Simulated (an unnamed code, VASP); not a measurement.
Two plane-wave programs on InP

```
CELL_PARAMETERS angstrom
0.00000 2.89089 2.89089
2.89089 0.00000 2.89089
2.89089 2.89089 0.00000
ATOMIC_POSITIONS crystal
In 0.00000 0.00000 0.00000
P 0.75000 0.75000 0.75000
```

Alike in both runs: task single point; functional r2SCANh; k mesh 4 × 4 × 4; occupations fermi-dirac, width 0.05 eV; no spin polarisation.

|  | VASP | unnamed code |
| --- | --- | --- |
| version | VASP 6.6.1 | unnamed code |
| potentials or method | VASP PAW PBE potentials, release 64 (In_d, P) | unnamed-code PAW |
| plane-wave cutoff (eV) | 520 | 500 |
| valence electrons in the cell | 18 | 18 |

```csv
,VASP,unnamed code,unnamed code less VASP
gap on the k mesh at the Fermi level (eV),1.94,1.91,-0.029
least direct gap on the mesh (eV),1.94,1.91,-0.029
pressure (GPa),4.6,4.8,+0.27
```

VASP's potentials were made for PBE, not for r2SCANh.

The k mesh is coarse, so the values compare programs but aren't converged.

How long it took:

- unnamed code: 11 s of wall time on 2 threads of an Arm Neoverse V1, started by `dft run input.yaml --threads 2 --pin off --max-ram 5632MiB --backend cpu --events-out ev --progress --plain --runs-dir out`.

Each time is that of a single run on a shared host, so it is rough. A time includes anything else that the run computed. The unnamed code was a development build. These times show the scale of the cost.
